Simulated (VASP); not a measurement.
Input of a VASP 6.6.1 run:

File INCAR:

```
SYSTEM = GaAs
ALGO     = Normal         ! electronic algorithm
EDIFF    = 1E-6           ! SCF threshold, eV
ENCUT    = 400            ! plane-wave cutoff, eV
GGA      = PS             ! functional
GGA_COMPAT= .False.      
ISIF     = 2              ! what is computed and relaxed
ISMEAR   = -1             ! smearing method
LASPH    = .True.         ! aspherical terms in the spheres
LCHARG   = .True.         ! write CHGCAR
LELF     = .True.         ! ELF
LREAL    = .False.        ! projectors in reciprocal space
LVHAR    = .True.       
LWAVE    = .False.        ! write WAVECAR
NBANDS   = 26             ! bands
NELM     = 120            ! most SCF steps
PREC     = Accurate       ! precision mode
SIGMA    = 0.05           ! smearing width, eV
```

Contents of KPOINTS:

```
k-points
0
Gamma
  6 6 4
  0 0 0
```

The input POSCAR:

```
GaAs
1.0
    2.8300000000      2.8300000000      0.0000000000
   -2.8300000000      2.8300000000      0.0000000000
    0.0000000000      0.0000000000      5.6498962369
Ga As
2 2
Direct
    0.0000000000      0.0000000000      0.0000000000
    0.5000000000      0.5000000000      0.5000000000
    0.5000000000      0.0000000000      0.2500000000
    0.0000000000      0.5000000000      0.7500000000
```

Potentials or basis: VASP PAW PBE potentials, release 64 (Ga_d, As).

Run with:

```console
$ cat potpaw_PBE.64/Ga_d/POTCAR potpaw_PBE.64/As/POTCAR > POTCAR
$ mpirun -np 1 vasp_std > vasp.out
```

(1) Predict the band gap on the k mesh.

(2) What does it give for the pressure?

Results:

(1) 0.44 eV.

(2) 0.0 GPa.

Caveat: semilocal functionals underestimate gaps, and a narrow one can read as zero; the PAW data sets were made with another functional, which shifts forces and pressure a little.

Time and hardware: the PBEsol single point behind this (4 atoms in its input) took 43 s of wall time on one MPI rank of Intel Xeon (Emerald Rapids). The host was shared with other jobs, which can slow a run.
